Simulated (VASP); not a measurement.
Wanted: the native input for a VASP 6.6.1 run.

```
Task                   : single point
Functional             : PBE
Potentials or basis    : VASP PAW PBE potentials, release 64 (Ta_pv, Si)
Cutoff                 : 520 eV
k mesh                 : 9 × 9 × 9
Occupations            : gaussian, width 0.1 eV
Spin                   : no spin polarisation
Dipole correction      : no
Further INCAR settings : ALGO = Normal; EDIFF = 1e-07; NBANDS = 47
```

The structure of Ta3Si lies in POSCAR:

```
Ta3Si
1.0
    2.7729817728      1.6009817730      5.6003682673
   -2.7729817728      1.6009817730      5.6003682673
    0.0000000000     -3.2019635460      5.6003682673
Ta Si
6 2
Direct
    0.2187084888      0.5795663205      0.8921141938
    0.5795663205      0.8921141938      0.2187084888
    0.8921141938      0.2187084888      0.5795663205
    0.7812915112      0.4204336795      0.1078858062
    0.4204336795      0.1078858062      0.7812915112
    0.1078858062      0.7812915112      0.4204336795
    0.6678959719      0.6678959719      0.6678959719
    0.3321040281      0.3321040281      0.3321040281
```

The input as run:

INCAR

```
SYSTEM = Ta3Si
ALGO = Normal
EDIFF = 1E-7
ENCUT = 520
GGA = PE
ISIF = 2
ISMEAR = 0
LASPH = .TRUE.
LCHARG = .FALSE.
LREAL = .FALSE.
LWAVE = .FALSE.
NBANDS = 47
NELM = 100
PREC = Accurate
SIGMA = 0.1
```

KPOINTS

```
k-points
0
G
  9 9 9
  0 0 0
```

Potentials or basis: VASP PAW PBE potentials, release 64 (Ta_pv, Si).

Launch:

```sh
$ cat potpaw_PBE.64/Ta_pv/POTCAR potpaw_PBE.64/Si/POTCAR > POTCAR
$ mpirun -np 1 vasp_std > vasp.out
```

It gave:

The pressure is 0.1 GPa, the largest force is 0.018 eV/Å and the band gap on the k mesh is zero (band 37 reaches 5.98 eV, above the bottom of band 38 at 5.72 eV).

Caveat: spin-orbit coupling is left out, which moves the levels of the heavy elements.

Run time: 20 min on 1 thread of Intel(R) Xeon(R) Platinum 8375C CPU @ 2.90GHz (Ice Lake), on a shared host, peak memory 0.77 GiB.
